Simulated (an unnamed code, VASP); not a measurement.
One calculation of HPt6, two programs

```
Pt H
1.0
     5.61458    0.00000    0.00000
    -2.80729    4.86237    0.00000
     0.00000    0.00000   22.61974
Pt H
12 2
Direct
  0.33333 0.16667 0.17684
  0.33333 0.66667 0.17684
  0.83333 0.16667 0.17684
  0.83333 0.66667 0.17684
  0.16667 0.33333 0.27896
  0.16667 0.83333 0.27896
  0.66667 0.33333 0.27896
  0.66667 0.83333 0.27896
  0.00000 0.00000 0.38107
  0.00000 0.50000 0.38107
  0.50000 0.00000 0.38107
  0.50000 0.50000 0.38107
  0.21658 0.43316 0.44341
  0.28342 0.56684 0.44341
```

Alike in both runs: task single point; functional PBE; k mesh 6 × 6 × 1; occupations gaussian, width 0.1 eV; no spin polarisation.

```csv
,VASP,unnamed code
version,VASP 6.6.1,unnamed code
potentials or method,"VASP PAW PBE potentials, release 64 (Pt, H)","scalar-relativistic, plane waves, PAW"
plane-wave cutoff (eV),520,420
valence electrons in the cell,122,218
```

The unnamed code gave:

```
gap on the k mesh at the Fermi level (eV) : none
rms of the force components (eV/Å)        : 1.683
```

Problem. Which values does VASP return?

Solution. gap on the k mesh at the Fermi level (eV): none; rms of the force components (eV/Å): 1.691.

Atom by atom the forces differ by 0.013 eV/Å (rms over components). A gap of «none» marks a metal or a gap that the smearing closes. The functional is the same, so the differences come from potentials, cutoffs and numerics. VASP's potentials hold 122 valence electrons a cell and the unnamed code's 218, so a difference there can come from the potentials and not from the codes.

Neither program's run includes spin-orbit coupling.

How long it took:

|  | VASP | unnamed code |
| --- | --- | --- |
| wall time | not given | 29 s |
| run on | 1 core | 4 threads |
| processor | Intel Xeon Platinum 8375C (Ice Lake) | Arm Neoverse V1 |
| launch command | `mpirun -np 1 vasp_std > vasp.out` | `dft run input.yaml --threads 4 --pin off --max-ram 12288MiB --backend cpu --events-out ev --progress --plain --runs-dir out` |

Each time is that of a single run on a shared host, so it is rough. A run may also have computed things that aren't shown. The unnamed code was a development build. These times show the scale of the cost.
